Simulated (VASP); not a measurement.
# Tl (I4/mmm) in VASP: notebook

Tl is run at these levels: PBE+D3(BJ); tasks: single point.

Program: VASP 6.6.1. These are calculated values, not measurements. Logs are shortened: lines on timing, memory, paths and dates and some standing lists are left out, and cuts for length are marked.

### 1 The cell of the first run

It takes space group I4/mmm (No. 139, tetragonal). The conventional cell has a = 4.358 Å, b = 4.358 Å, c = 3.081 Å, α = 90.00°, β = 90.00°, γ = 90.00°. Tl (site symmetry 4/mmm) has 10 Tl at 3.08 to 3.44 Å within 4.1 Å.

### 2 Single point, PBE+D3(BJ)

Input file INCAR:

```
  ALGO = Fast
  EDIFF = 1E-6
  ENCUT = 520
  GGA = PE
  ISIF = 2
  ISMEAR = 0
  IVDW = 12
  LASPH = T
  LCHARG = T
  LELF = T
  LREAL = F
  LVHAR = T
  LWAVE = F
  NBANDS = 12
  NELM = 100
  PREC = Accurate
  SIGMA = 0.15
```

Input file KPOINTS:

```
k-points
0
Gamma
  20 20 20
```

Input file POSCAR:

```
Tl
1.0
   -2.1788085163      2.1788085163      1.5404176210
    2.1788085163     -2.1788085163      1.5404176210
    2.1788085163      2.1788085163     -1.5404176210
Tl
1
Direct
    0.0000000000      0.0000000000      0.0000000000
```

Potentials or basis: VASP PAW PBE potentials, release 64 (Tl_d).

Launch:

```bash
> cat potpaw_PBE.64/Tl_d/POTCAR > POTCAR
> mpirun -np 1 vasp_std > vasp.out
```

OUTCAR:

```text
EDIFF = 1E-6
   ENCUT = 520
   GGA = PE
   ISIF = 2
   ISMEAR = 0
   IVDW = 12
   LASPH = T
   LREAL = F
   NELM = 100
   PREC = Accurate
 IVDW          = 12

 ion  position               nearest neighbor table
   1  0.000  0.000  0.000-

  LATTYP: Found a body centered tetragonal cell.
 ALAT       =     4.3576170326
 C/A-ratio  =     0.7070000000

  Lattice vectors:

 A1 = (  -2.1788085163,   2.1788085163,   1.5404176210)
 A2 = (   2.1788085163,  -2.1788085163,   1.5404176210)
 A3 = (   2.1788085163,   2.1788085163,  -1.5404176210)

Analysis of symmetry for initial positions (statically):
=====================================================================
 Subroutine PRICEL returns:
 Original cell was already a primitive cell.

 Routine SETGRP: Setting up the symmetry group for a
 body centered tetragonal supercell.

 Subroutine GETGRP returns: Found 16 space group operations
 (whereof 16 operations were pure point group operations)
 out of a pool of 16 trial point group operations.

The static configuration has the point symmetry D_4h.

Analysis of symmetry for dynamics (positions and initial velocities):
=====================================================================
 Subroutine PRICEL returns:
 Original cell was already a primitive cell.

 Routine SETGRP: Setting up the symmetry group for a
 body centered tetragonal supercell.

 Subroutine GETGRP returns: Found 16 space group operations
 (whereof 16 operations were pure point group operations)
 out of a pool of 16 trial point group operations.

The dynamic configuration has the point symmetry D_4h.

 Subroutine INISYM returns: Found 16 space group operations
 (whereof 16 operations are pure point group operations),
 and found     1 'primitive' translations

----------------------------------------------------------------------------------------

                                     Primitive cell

  volume of cell :      29.2507

  direct lattice vectors                    reciprocal lattice vectors
    -2.178808516  2.178808516  1.540417621     0.000000000  0.229483223  0.324587302
     2.178808516 -2.178808516  1.540417621     0.229483223  0.000000000  0.324587302
     2.178808516  2.178808516 -1.540417621     0.229483223  0.229483223  0.000000000

  length of vectors
     3.444894708  3.444894708  3.444894708     0.397516624  0.397516624  0.324538286

  position of ions in fractional coordinates (direct lattice)
     0.000000000  0.000000000  0.000000000

  ion indices of the primitive-cell ions
   primitive index   ion index
                 1           1

[... 84 lines left out ...]
   EMIN   =  10.00;   EMAX   =-10.00  energy-range for DOS
   EFERMI =   0.00;   METHOD = LEGACY
   ISMEAR =     0;   SIGMA  =   0.15  broadening in eV -4-tet -1-fermi 0-gaus
   EFERMI_NEDOS =   21; number of points for ismear=-14 and -15
   IALGO  =     68    algorithm
   IMIX   =      4    mixing-type and parameters
     AMIX     =   0.40;   BMIX     =  1.00
     AMIX_MAG =   1.60;   BMIX_MAG =  1.00
  volume/ion in A,a.u.               =      29.25       197.39
  Fermi-wavevector in a.u.,A,eV,Ry     =   1.249330  2.360891 21.236311  1.560825
  Thomas-Fermi vector in A             =   2.383375
   LORBIT       =      0    0 simple, 1 ext, 2 COOP (PROOUT), +10 PAW based schemes
   GGA     = PE    functional components
   LHFCALC =     F    Hartree Fock is set to
   AEXX    =    0.0000 exact exchange contribution
   IVDW    =    12    specifies the selected vdW correction
   LEPSILON=     F    determine dielectric tensor
   LRPA    =     F    only Hartree local field effects (RPA)
 non-spin polarized calculation
 RMM-DIIS sequential band-by-band and
 Gauss-broadening in eV      SIGMA  =   0.15
  energy-cutoff  :      520.00
  volume of cell :       29.25
 maximum number of plane-waves:       822
 NGX is ok and might be reduce to    28

 number of electron      12.9999998 magnetization

 Free energy of the ion-electron system (eV)
  ---------------------------------------------------
  ext. energy  EPLUGINS =         0.00000000
  ---------------------------------------------------
  free energy    TOTEN  =        -2.11726249 eV

  energy without entropy =       -2.11092336  energy(sigma->0) =       -2.11409292

 E-fermi :   6.4015     XC(G=0): -10.0422

 val. band max:        6.4000213764   @ k =  -0.2500   0.5000   0.0500
 cond. band min:       6.4157324679   @ k =  -0.3000   0.3500   0.1500
 fundamental gap:      0.0157110915
 Fermi energy:         6.4015192673

 k-point     1 :       0.0000    0.0000    0.0000
  band No.  band energies     occupation
      1      -5.6019      2.00000
      2      -5.5333      2.00000
      3      -5.0094      2.00000
      4      -5.0094      2.00000
      5      -4.8676      2.00000
      6      -3.6167      2.00000
      7      13.6071      0.00000
      8      13.6071      0.00000
      9      17.3382      0.00000
     10      18.3189      0.00000
     11      20.7077      0.00000
     12      21.0067      0.00000
[... 331 lines left out ...]
 k-point    24 :      -0.3500    0.0500    0.0000
  band No.  band energies     occupation
      1      -5.4866      2.00000
      2      -5.3762      2.00000
      3      -4.9793      2.00000
      4      -4.9400      2.00000
      5      -4.8841      2.00000
      6      -0.8871      2.00000
      7       9.2239      0.00000
      8      11.1930      0.00000
      9      12.4604      0.00000
     10      16.5134      0.00000
     11      17.9345      0.00000
     12      20.9273      0.00000

 [... further k-points ...]

------------------------ aborting loop because EDIFF is reached ----------------------------------------

 Edisp (eV)   -0.33666

 E8    (eV) :    -0.1766

  FORCE on cell =-STRESS in cart. coord.  units (eV):
  Direction    XX          YY          ZZ          XY          YZ          ZX
  --------------------------------------------------------------------------------------
  -------------------------------------------------------------------------------------
  Total      -0.03856    -0.03856     1.03583     0.00000     0.00000     0.00000
  in kB      -2.11208    -2.11208    56.73661     0.00000     0.00000     0.00000
  external pressure =       17.50 kB  Pullay stress =        0.00 kB

 VOLUME and BASIS-vectors are now :
 -----------------------------------------------------------------------------
  energy-cutoff  :      520.00
  volume of cell :       29.25
      direct lattice vectors                 reciprocal lattice vectors
    -2.178808516  2.178808516  1.540417621     0.000000000  0.229483223  0.324587302
     2.178808516 -2.178808516  1.540417621     0.229483223  0.000000000  0.324587302
     2.178808516  2.178808516 -1.540417621     0.229483223  0.229483223  0.000000000

 POSITION                                       TOTAL-FORCE (eV/Angst)
 -----------------------------------------------------------------------------------
      0.00000      0.00000      0.00000         0.000000      0.000000     -0.000000
 -----------------------------------------------------------------------------------
    total drift:                               -0.000000     -0.000000     -0.000000

  FREE ENERGIE OF THE ION-ELECTRON SYSTEM (eV)
  ---------------------------------------------------
  free  energy   TOTEN  =        -2.4539255645 eV

  energy  without entropy=       -2.4475864341  energy(sigma->0) =       -2.45075600
```

It took 85 s on 1 thread of Intel Xeon 6975P-C (Granite Rapids), shared host; peak memory 0.33 GiB.

Results:

```
Free energy                : -2.4539 eV
Pressure                   : 1.8 GPa
Band gap on the k mesh     : zero (an odd number of electrons rules out a gap without spin polarisation)
Dispersion energy per atom : -0.337 eV
```

Stress tensor (GPa, compression positive):
```
-0.21  0.00  0.00
 0.00 -0.21  0.00
 0.00  0.00  5.67
```

Levels at points of the mesh, in eV from the Fermi level:
| k point | band 4 | band 5 | band 6 | band 7 | band 8 | band 9 |
| --- | --- | --- | --- | --- | --- | --- |
| (0.00, 0.00, 0.00) | -11.41 | -11.27 | -10.02 | 7.21 | 7.21 | 10.94 |
| (0.50, 0.00, 0.00) | -11.19 | -10.96 | -3.80 | -2.23 | 4.93 | 5.50 |
| (0.50, 0.50, 0.00) | -11.45 | -11.08 | -6.53 | -3.27 | 10.25 | 10.38 |
| (0.50, 0.50, 0.50) | -11.11 | -11.09 | -3.53 | -0.49 | -0.49 | 4.70 |

Caveat: the stress differs along the axes, from -0 to 6 GPa; spin-orbit coupling is left out, which moves the levels of the heavy elements.

### 3 Single point, PBE+D3(BJ)

Input file INCAR:

```
SYSTEM = Tl
ALGO     = Fast           ! electronic algorithm
EDIFF    = 1E-7           ! SCF threshold, eV
ENCUT    = 520            ! plane-wave cutoff, eV
GGA      = PE             ! functional
ISIF     = 2              ! what is computed and relaxed
ISMEAR   = 0              ! smearing method
IVDW     = 12             ! dispersion correction
LASPH    = .TRUE.         ! aspherical terms in the spheres
LCHARG   = .FALSE.        ! write CHGCAR
LREAL    = .FALSE.        ! projectors in reciprocal space
LWAVE    = .FALSE.        ! write WAVECAR
NBANDS   = 12             ! bands
NELM     = 100            ! most SCF steps
PREC     = Accurate       ! precision mode
SIGMA    = 0.15           ! smearing width, eV
```

Input file KPOINTS:

```
k-points
0
G
  20 20 20
  0 0 0
```

Input file POSCAR:

```
Tl
1.0
   -2.0490500196      2.0490500196      1.7416925167
    2.0490500196     -2.0490500196      1.7416925167
    2.0490500196      2.0490500196     -1.7416925167
Tl
1
Direct
    0.0000000000      0.0000000000      0.0000000000
```

Potentials or basis: VASP PAW PBE potentials, release 64 (Tl_d).

Launch:

```bash
> cat potpaw_PBE.64/Tl_d/POTCAR > POTCAR
> mpirun -np 1 vasp_std > vasp.out
```

It took 92 s on 1 thread of Intel Xeon 6975P-C (Granite Rapids), shared host; peak memory 0.33 GiB.

The run converged. Its results:

```
Free energy                : -2.5307 eV
Pressure                   : 0.4 GPa
Band gap on the k mesh     : zero (an odd number of electrons rules out a gap without spin polarisation)
Dispersion energy per atom : -0.335 eV
```

Stress tensor (GPa, compression positive):
```
-0.08  0.00  0.00
 0.00 -0.08  0.00
 0.00  0.00  1.45
```

Levels at points of the mesh, in eV from the Fermi level:
| k point | band 4 | band 5 | band 6 | band 7 | band 8 | band 9 |
| --- | --- | --- | --- | --- | --- | --- |
| (0.00, 0.00, 0.00) | -11.43 | -11.19 | -9.92 | 9.26 | 9.26 | 11.89 |
| (0.50, 0.00, 0.00) | -11.10 | -11.00 | -4.61 | -2.46 | 5.18 | 6.25 |
| (0.50, 0.50, 0.00) | -11.31 | -11.02 | -5.68 | -2.95 | 7.51 | 9.08 |
| (0.50, 0.50, 0.50) | -11.07 | -11.01 | -2.21 | 0.48 | 0.48 | 3.79 |

Caveat: spin-orbit coupling is left out, which moves the levels of the heavy elements.

### 4 Single point, PBE+D3(BJ)

Input file INCAR:

```
SYSTEM = Tl
  PREC = Accurate
  ENCUT = 520
  EDIFF = 1E-6
  ISMEAR = 0
  SIGMA = 0.15
  LREAL = .FALSE.
  LASPH = .TRUE.
  NELM = 100
  ALGO = Fast
  ISIF = 2
  LWAVE = .FALSE.
  LCHARG = .FALSE.
  GGA = PE
  IVDW = 12
  NBANDS = 12
```

Input file KPOINTS:

```
regular mesh
0
G
  20 20 20
  0 0 0
```

Input file POSCAR:

```
Tl
1.0
   -1.8265509321      1.8265509321      2.1918611185
    1.8265509321     -1.8265509321      2.1918611185
    1.8265509321      1.8265509321     -2.1918611185
Tl
1
Direct
    0.0000000000      0.0000000000      0.0000000000
```

Launch:

```bash
> cat potpaw_PBE.64/Tl_d/POTCAR > POTCAR
> mpirun -np 1 vasp_std > vasp.out
```

It took 84 s on 1 thread of Intel Xeon 6975P-C (Granite Rapids), shared host; peak memory 0.33 GiB.

It converged, with:

```yaml
Free_energy: -2.5332 eV
Pressure: 0.2 GPa
Band_gap_on_the_k_mesh: zero (an odd number of electrons rules out a gap without spin polarisation)
Dispersion_energy_per_atom: -0.335 eV
```

Stress tensor (GPa, compression positive):
```
 0.32  0.00  0.00
 0.00  0.32  0.00
 0.00  0.00 -0.07
```

Levels at points of the mesh, in eV from the Fermi level:
```
           k point  band 2  band 3  band 4  band 5  band 6  band 7  band 8  band 9  band 10  band 11
(0.00, 0.00, 0.00)  -11.65  -11.46  -11.37  -11.20   -9.87   10.03   10.38   10.38    11.24    14.17
(0.50, 0.00, 0.00)  -11.69  -11.41  -11.15  -11.00   -5.25   -2.76    6.79    8.12    11.18    12.20
(0.50, 0.50, 0.00)  -11.79  -11.13  -11.12  -10.94   -4.31   -2.20    4.54    5.32     8.32     9.68
(0.50, 0.50, 0.50)  -11.81  -11.07  -11.00  -11.00   -2.34   -0.50    2.72    2.72     6.36     7.61
```

Caveat: spin-orbit coupling is left out, which moves the levels of the heavy elements.

### 5 Summary

| cell | further INCAR settings | gap on the mesh (eV) | pressure (GPa) |
| --- | --- | --- | --- |
| a = 3.445 Å, angles 101.5, 101.5, 126.9°, 1 atom | ALGO = Fast; EDIFF = 1e-06; NBANDS = 12 | none | 1.8 |
| a = 3.381 Å, angles 105.4, 105.4, 118.0°, 1 atom | ALGO = Fast; EDIFF = 1e-07; NBANDS = 12 | none | 0.4 |
| a = 3.388 Å, angles 114.7, 114.7, 99.4°, 1 atom | ALGO = Fast; EDIFF = 1e-06; NBANDS = 12 | none | 0.2 |

Alike in all rows: task single point; level PBE+D3(BJ); potentials or basis VASP PAW PBE potentials, release 64 (Tl_d); no spin polarisation; k mesh 20 × 20 × 20; cutoff (eV) 520; smearing gaussian 0.15 eV.

Caveats: spin-orbit coupling is left out, which moves the levels of the heavy elements; the stress differs along the axes, from -0 to 6 GPa (at least some runs).

Absolute energies hang on the potentials; compare differences alone.
